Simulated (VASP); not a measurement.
Here is a VASP 6.6.1 calculation.

The input INCAR:

```
SYSTEM = MnAl7O12
PREC = Accurate
ENCUT = 600
EDIFF = 1E-6
ISMEAR = 0
SIGMA = 0.05
LREAL = .FALSE.
LASPH = .TRUE.
NELM = 200
ALGO = Normal
ISIF = 2
LWAVE = .FALSE.
LCHARG = .TRUE.
LMAXMIX = 4
LDAU = .TRUE.
LDAUTYPE = 2
LDAUL = 2 -1 -1
LDAUU = 5.5 0 0
LDAUJ = 0 0 0
LDAUPRINT = 1
GGA = PS
LELF = .TRUE.
LVHAR = .TRUE.
NBANDS = 69
GGA_COMPAT = .FALSE.
```

File KPOINTS:

```
regular mesh
0
G
  2 4 4
  0 0 0
```

File POSCAR:

```
MnAl7O12
1.0
    4.7540000000      2.7447232000      8.6600000000
   -2.3770000000      1.3723616000      4.3300000000
    0.0000000000     -2.7447232000      4.3300000000
Mn Al O
1 7 12
Direct
    0.4261839170      0.8561121020      0.8539454160
    0.9268624838      0.8533590278      0.8510195601
    0.3249062404      0.6524073801      0.6447634616
    0.8258039623      0.6428195203      0.6533157516
    0.0717329756      0.1588161251      0.1503817188
    0.5753509743      0.1433427366      0.1429541838
    0.1742902910      0.3587117231      0.3503867461
    0.6781755567      0.3455344742      0.3515715990
    0.0282438456      0.4461386679      0.7495607557
    0.5300965774      0.4184712881      0.7501474164
    0.3761697932      0.0556693063      0.4257641186
    0.8762625857      0.0561021248      0.4439501567
    0.2217492000      0.7609804889      0.0571663849
    0.7234862930      0.7444283621      0.0556679760
    0.4755765562      0.5303924909      0.2675850102
    0.9680025057      0.5639312936      0.2536093610
    0.1240311947      0.9504368077      0.5558185458
    0.6317915607      0.9308529523      0.5504772630
    0.2626777302      0.2846516013      0.9471703654
    0.7786057564      0.2468415271      0.9447442092
```

Potentials or basis: VASP PAW PBE potentials, release 64 (Mn_pv, Al, O).

Run with:

```bash
$ cat potpaw_PBE.64/Mn_pv/POTCAR potpaw_PBE.64/Al/POTCAR potpaw_PBE.64/O/POTCAR > POTCAR
$ mpirun -np 1 vasp_std > vasp.out
```

Problem. What does it give for the largest force?

Solution. 1.321 eV/Å.

Problem. Predict the band gap on the k mesh.

Solution. 2.63 eV (least direct gap 2.66 eV).

Stress tensor (GPa, compression positive):
```
 6.73  0.53  0.41
 0.53  6.72 -0.05
 0.41 -0.05  3.84
```

Caveat: the cell stands under pressure; the PAW data sets were made with another functional, which shifts forces and pressure a little; the run has no spin polarisation. Spin polarisation is off, so any magnetic state and its effect on volume and gap are missing.

Time and hardware: the PBEsol+U single point behind this (20 atoms in its input) took 36 min (wall time) on one MPI rank of Intel Xeon 8259CL. The host was shared with other jobs, which can slow a run.
